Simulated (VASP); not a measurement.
Input of a VASP 6.6.1 run:

Contents of INCAR:

```
SYSTEM = TePt2
PREC     = Accurate       ! precision mode
ENCUT    = 500            ! plane-wave cutoff, eV
EDIFF    = 1E-6           ! SCF threshold, eV
ISMEAR   = 0              ! smearing method
SIGMA    = 0.2            ! smearing width, eV
LREAL    = .FALSE.        ! projectors in reciprocal space
LASPH    = .TRUE.         ! aspherical terms in the spheres
NELM     = 120            ! most SCF steps
ALGO     = Normal         ! electronic algorithm
ISIF     = 2              ! what is computed and relaxed
LWAVE    = .FALSE.        ! write WAVECAR
LCHARG   = .FALSE.        ! write CHGCAR
GGA      = PE             ! functional
NBANDS   = 20             ! bands
GGA_COMPAT= .FALSE.
```

Contents of KPOINTS:

```
Automatic mesh
0
G
  6 6 4
  0 0 0
```

File POSCAR:

```
TePt2
1.0
    4.5126037233      0.0000000032      0.0000000000
   -2.2563018644      3.9080294600      0.0000000000
    0.0000000000      0.0000000000      4.1206264882
Te Pt
1 2
Direct
    0.0000000000      0.0000000000      0.8819986419
    0.3333333333      0.6666666667      0.1382028691
    0.6666666667      0.3333333333      0.1382028691
```

Potentials or basis: VASP PAW PBE potentials, release 64 (Te, Pt).

Run with:

```console
$ cat potpaw_PBE.64/Te/POTCAR potpaw_PBE.64/Pt/POTCAR > POTCAR
$ mpirun -np 1 vasp_std > vasp.out
```

(1) Estimate the pressure.

(2) Predict the band gap on the k mesh.

Results:

(1) -0.6 GPa.

(2) zero (bands 13 and 14 overlap by 1.16 eV).

Caveat: the k points lie up to 0.38 Å⁻¹ apart, too coarse for converged energies and pressures of a metal; spin-orbit coupling is left out, which moves the levels of the heavy elements.

Run time: the PBE single point behind this (3 atoms in its input) needed 23 s of wall time on one MPI rank of Intel Xeon 8481C. The host was shared with other jobs, which can slow a run.
